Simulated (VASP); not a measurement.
# C in VASP: notebook

The runs below take C through single point, with r2SCAN.

Everything below comes from runs of VASP 6.6.1. Logs are shortened: lines on timing, memory, paths and dates and some standing lists are left out, and cuts for length are marked.

### Step 1. The cell of the first run

The typed cell holds 8 atoms: a = 2.456 Å, b = 4.253 Å, c = 6.902 Å, α = 90.00°, β = 90.00°, γ = 90.00°.

### Step 2. Single point, r2SCAN (strain along c alone, the other axes held: -3.0 %, then relaxed in part)

Contents of POSCAR:

```
C
1.0
    2.4562483271      0.0000000000      0.0000000000
    0.0000000000      4.2529223502      0.0000000000
    0.0000000000      0.0000000000      6.9020869536
C
8
Direct
    0.5000000000      0.4166422362      0.7501146362
    0.5000000000      0.9166422362      0.2498853638
    0.5000000000      0.5833577638      0.2498853638
    0.5000000000      0.0833577638      0.7501146362
    0.0000000000      0.9166422362      0.7501146362
    0.0000000000      0.4166422362      0.2498853638
    0.0000000000      0.0833577638      0.2498853638
    0.0000000000      0.5833577638      0.7501146362
```

Contents of INCAR.step1:

```
SYSTEM = C
PREC = Accurate
ENCUT = 520
ISMEAR = 0
SIGMA = 0.1
LREAL = .FALSE.
LASPH = .TRUE.
NELM = 100
NBANDS = 26
GGA = PE
ALGO = Normal
EDIFF = 1E-4
LWAVE = .TRUE.
LCHARG = .FALSE.
```

Contents of INCAR.step2:

```
SYSTEM = C
PREC = Accurate
ENCUT = 520
EDIFF = 1E-6
ISMEAR = 0
SIGMA = 0.1
LREAL = .FALSE.
LASPH = .TRUE.
NELM = 100
ALGO = Normal
ISIF = 2
LWAVE = .FALSE.
LCHARG = .TRUE.
METAGGA = R2SCAN
LMIXTAU = .TRUE.
LELF = .TRUE.
LVHAR = .TRUE.
NBANDS = 26
ISTART = 1
```

Contents of KPOINTS:

```
regular mesh
0
G
  14 8 6
  0 0 0
```

Potentials or basis: VASP PAW PBE potentials, release 64 (C).

The run is started by

```sh
$ cat potpaw_PBE.64/C/POTCAR > POTCAR
$ cp INCAR.step1 INCAR
$ mpirun -np 1 vasp_std > vasp.out
$ cp INCAR.step2 INCAR
$ mpirun -np 1 vasp_std > vasp.out
```

OUTCAR:

```text
SYSTEM = C
   PREC = Accurate
   ENCUT = 520
   EDIFF = 1E-6
   ISMEAR = 0
   LREAL = .FALSE.
   LASPH = .TRUE.
   NELM = 100
   ISIF = 2
   METAGGA = R2SCAN
   ISTART = 1

 ion  position               nearest neighbor table
   1  0.500  0.417  0.750-   4 1.42   8 1.42   8 1.42
   2  0.500  0.917  0.250-   3 1.42   7 1.42   7 1.42
   3  0.500  0.583  0.250-   2 1.42   6 1.42   6 1.42
   4  0.500  0.083  0.750-   1 1.42   5 1.42   5 1.42
   5  0.000  0.917  0.750-   8 1.42   4 1.42   4 1.42
   6  0.000  0.417  0.250-   7 1.42   3 1.42   3 1.42
   7  0.000  0.083  0.250-   6 1.42   2 1.42   2 1.42
   8  0.000  0.583  0.750-   5 1.42   1 1.42   1 1.42

  LATTYP: Found a simple orthorhombic cell.
 ALAT       =     2.4562483271
 B/A-ratio  =     1.7314708384
 C/A-ratio  =     2.8100118695

  Lattice vectors:

 A1 = (   2.4562483271,   0.0000000000,   0.0000000000)
 A2 = (   0.0000000000,   4.2529223502,   0.0000000000)
 A3 = (   0.0000000000,   0.0000000000,   6.9020869536)

Analysis of symmetry for initial positions (statically):
=====================================================================
 Subroutine PRICEL returns following result:

  LATTYP: Found a base centered orthorhombic cell.
 ALAT       =     2.4562483271
 B/A-ratio  =     1.7314708384
 C/A-ratio  =     2.8100118695

  Lattice vectors:

 A1 = (   1.2281241635,  -2.1264611751,   0.0000000000)
 A2 = (   1.2281241635,   2.1264611751,   0.0000000000)
 A3 = (   0.0000000000,   0.0000000000,   6.9020869536)

   2 primitive cells build up your supercell.

 Routine SETGRP: Setting up the symmetry group for a
 simple orthorhombic supercell.

 Subroutine GETGRP returns: Found  8 space group operations
 (whereof  4 operations were pure point group operations)
 out of a pool of  8 trial point group operations.

The static configuration has the point symmetry C_2h.
 The point group associated with its full space group is D_2h.

Analysis of symmetry for dynamics (positions and initial velocities):
=====================================================================
 Subroutine PRICEL returns following result:

  LATTYP: Found a base centered orthorhombic cell.
 ALAT       =     2.4562483271
 B/A-ratio  =     1.7314708384
 C/A-ratio  =     2.8100118695

  Lattice vectors:

 A1 = (   1.2281241635,  -2.1264611751,   0.0000000000)
 A2 = (   1.2281241635,   2.1264611751,   0.0000000000)
 A3 = (   0.0000000000,   0.0000000000,   6.9020869536)

   2 primitive cells build up your supercell.

 Routine SETGRP: Setting up the symmetry group for a
 simple orthorhombic supercell.

 Subroutine GETGRP returns: Found  8 space group operations
 (whereof  4 operations were pure point group operations)
 out of a pool of  8 trial point group operations.

The dynamic configuration has the point symmetry C_2h.
 The point group associated with its full space group is D_2h.

 Subroutine INISYM returns: Found  8 space group operations
 (whereof  4 operations are pure point group operations),
 and found     2 'primitive' translations

----------------------------------------------------------------------------------------

                                     Primitive cell

  volume of cell :      36.0504

  direct lattice vectors                    reciprocal lattice vectors
     1.228124164 -2.126461175  0.000000000     0.407124959 -0.235132438  0.000000000
     1.228124164  2.126461175  0.000000000     0.407124959  0.235132438  0.000000000
     0.000000000  0.000000000  6.902086954     0.000000000  0.000000000  0.144883715

  length of vectors
     2.455631505  2.455631505  6.902086954     0.470146781  0.470146781  0.144883715

  position of ions in fractional coordinates (direct lattice)
     0.083357764  0.916642236  0.750114636
     0.583357764  0.416642236  0.249885364
     0.916642236  0.083357764  0.249885364
     0.416642236  0.583357764  0.750114636

  ion indices of the primitive-cell ions
   primitive index   ion index
                 1           1
                 2           2
                 3           3
                 4           4

----------------------------------------------------------------------------------------

 KPOINTS: regular mesh

Automatic generation of k-mesh.
 Grid dimensions read from file:
 generate k-points for:   14    8    6

 Generating k-lattice:

  Cartesian coordinates                     Fractional coordinates (reciprocal lattice)
     0.029080354  0.000000000  0.000000000     0.071428571  0.000000000  0.000000000
     0.000000000  0.029391555  0.000000000     0.000000000  0.125000000  0.000000000
     0.000000000  0.000000000  0.024147286     0.000000000  0.000000000  0.166666667

  Length of vectors
     0.029080354  0.029391555  0.024147286

  Shift w.r.t. Gamma in fractional coordinates (k-lattice)
     0.000000000  0.000000000  0.000000000

 Subroutine IBZKPT returns following result:
 ===========================================

 Found    160 irreducible k-points:

 Following reciprocal coordinates:
            Coordinates               Weight
  0.000000  0.000000  0.000000      1.000000
  0.071429  0.000000  0.000000      2.000000
  0.142857  0.000000  0.000000      2.000000
  0.214286  0.000000  0.000000      2.000000
  0.285714  0.000000  0.000000      2.000000
  0.357143  0.000000  0.000000      2.000000
[... 16 lines left out ...]
  0.428571  0.250000  0.000000      4.000000
  0.500000  0.250000  0.000000      2.000000
 [... further k-points ...]
   k-points           NKPTS =    160   k-points in BZ     NKDIM =    160   number of bands    NBANDS=     26
   number of dos      NEDOS =    301   number of ions     NIONS =      8
   total plane-waves  NPLWV =  31104
   dimension x,y,z NGX =    18 NGY =   32 NGZ =   54
   dimension x,y,z NGXF=    36 NGYF=   64 NGZF=  108
   ions per type =               8
   NGX,Y,Z   is equivalent  to a cutoff of  12.18, 12.51, 13.01 a.u.
   NGXF,Y,Z  is equivalent  to a cutoff of  24.37, 25.02, 26.01 a.u.
 SYSTEM =  C
   PREC   = accura    normal or accurate (medium, high low for compatibility)
   ISTART =      1    job   : 0-new  1-cont  2-samecut
   ICHARG =      0    charge: 1-file 2-atom 10-const
   ISPIN  =      1    spin polarized calculation?
   LNONCOLLINEAR =      F non collinear calculations
   LSORBIT =      F    spin-orbit coupling
   LASPH  =      T    aspherical Exc in radial PAW
   ENCUT  =  520.0 eV  38.22 Ry    6.18 a.u.   4.57  7.91 12.83*2*pi/ulx,y,z
   NELM   =    100;   NELMIN=  2; NELMDL=  0     # of ELM steps
   EDIFF  = 0.1E-05   stopping-criterion for ELM
   LREAL  =      F    real-space projection
   EDIFFG = 0.1E-04   stopping-criterion for IOM
   NSW    =      0    number of steps for IOM
   IBRION =     -1    ionic relax: 0-MD 1-quasi-New 2-CG
   NFREE  =      0    steps in history (QN), initial steepest desc. (CG)
   ISIF   =      2    stress and relaxation
   ISYM   =      2    0-nonsym 1-usesym 2-fastsym
   POTIM  = 0.5000    time-step for ionic-motion
   TEBEG  =    0.0;   TEEND  =   0.0 temperature during run
   PSTRESS=    0.0 pullay stress
   NELECT =      32.0000    total number of electrons
   NUPDOWN=      -1.0000    fix difference up-down
   EMIN   =  10.00;   EMAX   =-10.00  energy-range for DOS
   EFERMI =   0.00;   METHOD = LEGACY
   ISMEAR =     0;   SIGMA  =   0.10  broadening in eV -4-tet -1-fermi 0-gaus
   EFERMI_NEDOS =   21; number of points for ismear=-14 and -15
   IALGO  =     38    algorithm
   IMIX   =      4    mixing-type and parameters
     AMIX     =   0.40;   BMIX     =  1.00
     AMIX_MAG =   1.60;   BMIX_MAG =  1.00
  volume/ion in A,a.u.               =       9.01        60.82
  Fermi-wavevector in a.u.,A,eV,Ry     =   1.248757  2.359809 21.216861  1.559395
  Thomas-Fermi vector in A             =   2.382829
   LORBIT       =      0    0 simple, 1 ext, 2 COOP (PROOUT), +10 PAW based schemes
   METAGGA = R2SCAN    functional components
   LHFCALC =     F    Hartree Fock is set to
   AEXX    =    0.0000 exact exchange contribution
   IVDW    =     0    specifies the selected vdW correction
   LEPSILON=     F    determine dielectric tensor
   LRPA    =     F    only Hartree local field effects (RPA)
 non-spin polarized calculation
 Gauss-broadening in eV      SIGMA  =   0.10
  energy-cutoff  :      520.00
  volume of cell :       72.10
 maximum number of plane-waves:      1976
   NGX =  9   NGY = 15   NGZ = 25

 number of electron      32.0000007 magnetization

 Free energy of the ion-electron system (eV)
  ---------------------------------------------------
  ext. energy  EPLUGINS =         0.00000000
  ---------------------------------------------------
  free energy    TOTEN  =       -79.48878412 eV

  energy without entropy =      -79.48757094  energy(sigma->0) =      -79.48817753

 E-fermi :   4.3722     XC(G=0): -10.9414

 val. band max:        4.3473408787   @ k =   0.2857   0.0000   0.1667
 cond. band min:       4.4402766117   @ k =   0.2857   0.0000   0.0000
 fundamental gap:      0.0929357330
 Fermi energy:         4.3721780314

 k-point     1 :       0.0000    0.0000    0.0000
  band No.  band energies     occupation
      1     -16.5072      2.00000
      2     -16.2696      2.00000
      3     -10.9438      2.00000
      4     -10.7651      2.00000
      5      -9.7015      2.00000
      6      -9.5627      2.00000
[... 18 lines left out ...]
     25      13.2222      0.00000
     26      14.8528      0.00000

 k-point     2 :       0.0714    0.0000    0.0000
  band No.  band energies     occupation
      1     -16.4103      2.00000
      2     -16.1741      2.00000
      3     -10.8596      2.00000
      4     -10.6822      2.00000
      5      -9.6216      2.00000
      6      -9.4849      2.00000
[... 18 lines left out ...]
     25      13.6201      0.00000
[... 608 lines left out ...]
     25      14.9272      0.00000
     26      16.2705      0.00000

 k-point    24 :       0.5000    0.2500    0.0000
  band No.  band energies     occupation
      1     -11.5775      2.00000
      2     -11.5775      2.00000
      3     -11.4166      2.00000
      4     -11.4166      2.00000
      5      -8.4292      2.00000
      6      -8.4292      2.00000
[... 18 lines left out ...]
     25      14.7602      0.00000
     26      14.7602      0.00000

 [... further k-points ...]

------------------------ aborting loop because EDIFF is reached ----------------------------------------

  FORCE on cell =-STRESS in cart. coord.  units (eV):
  Direction    XX          YY          ZZ          XY          YZ          ZX
  --------------------------------------------------------------------------------------
  -------------------------------------------------------------------------------------
  Total        0.5029575      0.3671543      0.3003931      0.0000000      0.0000000      0.0000000
  in kB       11.1763950      8.1586640      6.6751410      0.0000000      0.0000000      0.0000000
  external PRESSURE =       8.6700666 kB  Pullay stress =       0.0000000 kB

 VOLUME and BASIS-vectors are now :
 -----------------------------------------------------------------------------
  energy-cutoff  :      520.00
  volume of cell :       72.10
      direct lattice vectors                 reciprocal lattice vectors
     2.456248327  0.000000000  0.000000000     0.407124959  0.000000000  0.000000000
     0.000000000  4.252922350  0.000000000     0.000000000  0.235132438  0.000000000
     0.000000000  0.000000000  6.902086954     0.000000000  0.000000000  0.144883715

 POSITION                                       TOTAL-FORCE (eV/Angst)
 -----------------------------------------------------------------------------------
      1.22812      1.77195      5.17736        -0.000000      0.001683     -0.000467
      1.22812      3.89841      1.72473         0.000000      0.001683      0.000467
      1.22812      2.48098      1.72473        -0.000000     -0.001683      0.000467
      1.22812      0.35451      5.17736        -0.000000     -0.001683     -0.000467
      0.00000      3.89841      5.17736        -0.000000      0.001683     -0.000467
      0.00000      1.77195      1.72473         0.000000      0.001683      0.000467
      0.00000      0.35451      1.72473        -0.000000     -0.001683      0.000467
      0.00000      2.48098      5.17736        -0.000000     -0.001683     -0.000467
 -----------------------------------------------------------------------------------
    total drift:                                0.000000     -0.000000      0.000000

  FREE ENERGIE OF THE ION-ELECTRON SYSTEM (eV)
  ---------------------------------------------------
  free  energy   TOTEN  =       -79.4887841196 eV

  energy  without entropy=      -79.4875709424  energy(sigma->0) =      -79.48817753
```

It took 7.2 min on 1 thread of Intel Xeon 6975P-C (Granite Rapids), shared host; peak memory 0.3 GiB.

Results:

| Quantity | Value |
| --- | --- |
| Free energy | -79.4888 eV |
| Pressure | 0.9 GPa |
| Band gap on the k mesh | zero (bands 16 and 17 overlap by 0.10 eV) |

Stress tensor (GPa, compression positive):
```
1.12 0.00 0.00
0.00 0.82 0.00
0.00 0.00 0.67
```

Levels at points of the mesh, in eV from the Fermi level:
```tsv
k point	band 14	band 15	band 16	band 17	band 18	band 19
(0.00, 0.00, 0.00)	-3.11	-3.05	-1.77	1.18	2.63	4.26
(0.50, 0.00, 0.00)	-3.46	-2.20	-2.20	2.61	2.61	3.69
(0.00, 0.50, 0.00)	-5.30	-5.26	-5.26	6.15	6.15	7.62
(0.50, 0.50, 0.00)	-2.53	-2.53	-2.53	2.04	2.04	2.04
(0.00, 0.00, 0.50)	-3.12	-2.45	-2.45	1.84	1.84	6.81
(0.50, 0.00, 0.50)	-2.87	-2.87	-2.87	3.11	3.11	3.12
(0.00, 0.50, 0.50)	-5.28	-5.28	-5.28	7.82	7.82	7.82
(0.50, 0.50, 0.50)	-2.46	-2.46	-2.46	1.85	1.85	1.85
```

Caveat: the cell differs from its parent crystal (strain along c alone, the other axes held: -3.0 %, then relaxed in part); the PAW data sets were made with another functional, which shifts forces and pressure a little.

(Continued in part 2 of 3.)

The gap in the log of VASP goes by the Fermi energy; the results here count the filled bands.